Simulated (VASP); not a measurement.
The system is ZnP.

```xyz
2
Lattice="3.4194 0.0000 0.0000 0.0000 3.4194 0.0000 0.0000 0.0000 3.4194" Properties=species:S:1:pos:R:3 pbc="T T T"
Zn    0.0000    0.0000    0.0000
P     1.7097    1.7097    1.7097
```

| Property | Result |
| --- | --- |
| Program | VASP 6.6.1 |
| Task | relaxation of cell and atoms |
| Functional | PBE |
| Potentials or basis | VASP PAW PBE potentials, release 64 (Zn, P) |
| Cutoff | 500 eV |
| k mesh | 8 × 8 × 8 |
| Occupations | fermi-dirac, width 0.05 eV |
| Spin | no spin polarisation |

At the start: pressure -11.8 GPa; volume 19.99 Å³/atom.

Problem. Where does the relaxation end?

Solution. Over 5 steps the energy falls by 200.7 meV/atom and the volume is 15.67 Å³/atom (-21.6 %); space group Pm-3m (No. 221, to 0.1 Å) before and after.

The path:
```tsv
step	energy change (eV)	largest force (eV/Å)	pressure (GPa)	volume (Å³)
1	0.0000	0.0000	-11.79	39.98
2	-0.3970	0.0000	-1.84	32.06
3	-0.4013	0.0000	-0.13	31.37
4	-0.4012	0.0000	0.29	31.22
5	-0.4013	0.0000	-0.06	31.35
```

Final structure:
```
CELL_PARAMETERS angstrom
3.15301 0.00000 0.00000
0.00000 3.15301 0.00000
0.00000 0.00000 3.15301
ATOMIC_POSITIONS crystal
Zn 0.00000 0.00000 0.00000
P 0.50000 0.50000 0.50000
```

Caveat: the volume moved by over 15 % at a fixed basis, so the end points are rough.

Time and hardware: the PBE cell relaxation behind this (2 atoms in its input) took 27 s of wall time on one MPI rank of Intel Xeon 6975P-C (Granite Rapids). Launch command: `mpirun -np 1 vasp_std > vasp.out`. The host was shared, so the time is rough.
